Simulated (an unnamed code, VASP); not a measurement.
## One calculation of CdTe, two programs

```
Cd Te
1.0
     8.60975    0.00000    0.00000
     0.00000    4.81424    0.00000
     0.00000    0.00000    8.05129
Cd Te
4 4
Direct
  0.84713 0.75000 0.39737
  0.65287 0.25000 0.89737
  0.34714 0.75000 0.10263
  0.15287 0.25000 0.60263
  0.81407 0.25000 0.59228
  0.68593 0.75000 0.09228
  0.31407 0.25000 0.90772
  0.18593 0.75000 0.40772
```

Alike in both runs: functional PBE; k mesh 4 × 6 × 4; occupations gaussian, width 0.02 eV; no spin polarisation.

The unnamed code relaxed the structure, and its values are those at the end. VASP's run is a single point on that final structure, the one shown.

|  | VASP | unnamed code |
| --- | --- | --- |
| version | VASP 6.6.1 | unnamed code |
| potentials or method | VASP PAW PBE potentials, release 64 (Cd, Te) | scalar-relativistic, plane waves, PAW |
| plane-wave cutoff (eV) | 520 | 420 |
| valence electrons in the cell | 72 | 144 |

|  | VASP | unnamed code | unnamed code less VASP |
| --- | --- | --- | --- |
| gap on the k mesh at the Fermi level (eV) | 0.78 | 0.79 | +0.005 |
| least direct gap on the mesh (eV) | 0.78 | 0.79 | +0.005 |
| pressure (GPa) | 0.1 | 0.0 | -0.10 |

With one functional, cell and mesh, what is left measures potentials, basis and numerics. VASP's potentials hold 72 valence electrons a cell and the unnamed code's 144, so a difference there can come from the potentials and not from the codes.

Neither program's run includes spin-orbit coupling.

Cost of the runs:

|  | unnamed code | VASP |
| --- | --- | --- |
| wall time | 31 s | not given |
| run on | 4 threads | 1 core |
| processor | Arm Neoverse V2 | Intel Xeon Platinum 8259CL (Skylake/Cascade Lake) |
| launch command | `dft run input.yaml --threads 4 --pin off --max-ram 8192MiB --backend cpu --events-out ev --progress --plain --runs-dir out` | `mpirun -np 1 vasp_std > vasp.out` |

Each time is that of a single run on a host shared with other jobs, which can slow it. The unnamed code's time covers its whole relaxation, of 2 steps. The unnamed code was a development build.
